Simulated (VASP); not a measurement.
Input of a VASP 6.6.1 run:

Contents of POSCAR:

```
Be
1.0
    0.0000000000      2.4153692854      2.4153692854
    2.4153692854      0.0000000000      2.4153692854
    2.4153692854      2.4153692854      0.0000000000
Be
2
Direct
    0.0000000000      0.0000000000      0.0000000000
    0.2500000000      0.2500000000      0.2500000000
```

File INCAR.step1:

```
SYSTEM = Be
  PREC = Accurate
  ENCUT = 520
  ISMEAR = -1
  SIGMA = 0.08
  LREAL = .False.
  LASPH = .True.
  NELM = 150
  ISPIN = 2
  MAGMOM = 3 3
  NBANDS = 13
  GGA = PE
  ALGO = Normal
  EDIFF = 1E-4
  LWAVE = .True.
  LCHARG = .False.
```

File INCAR.step2:

```
SYSTEM = Be
  PREC = Accurate
  ENCUT = 520
  EDIFF = 1E-8
  ISMEAR = -1
  SIGMA = 0.08
  LREAL = .False.
  LASPH = .True.
  NELM = 150
  ALGO = Normal
  ISIF = 2
  LWAVE = .False.
  LCHARG = .False.
  ISPIN = 2
  MAGMOM = 3 3
  LORBIT = 11
  METAGGA = R2SCAN
  LMIXTAU = .True.
  LEFG = .True.
  NBANDS = 13
  ISTART = 1
```

The input KPOINTS:

```
Automatic mesh
0
Gamma
  13 13 13
  0 0 0
```

Potentials or basis: VASP PAW PBE potentials, release 64 (Be).

Command:

```console
$ cat potpaw_PBE.64/Be/POTCAR > POTCAR
$ cp INCAR.step1 INCAR
$ mpirun -np 1 vasp_std > vasp.out
$ cp INCAR.step2 INCAR
$ mpirun -np 1 vasp_std > vasp.out
```

Task: What does it give for the pressure?

Result: 2.9 GPa.

Task: Predict the net moment.

Result: 0.00 μB per cell.

Caveat: the PAW data sets were made with another functional, which shifts forces and pressure a little.

Timing: the VASP run behind this (2 atoms in its input) took 6.8 min (wall time) on one MPI rank of Intel Xeon 8259CL. The host was shared, so the time is rough.
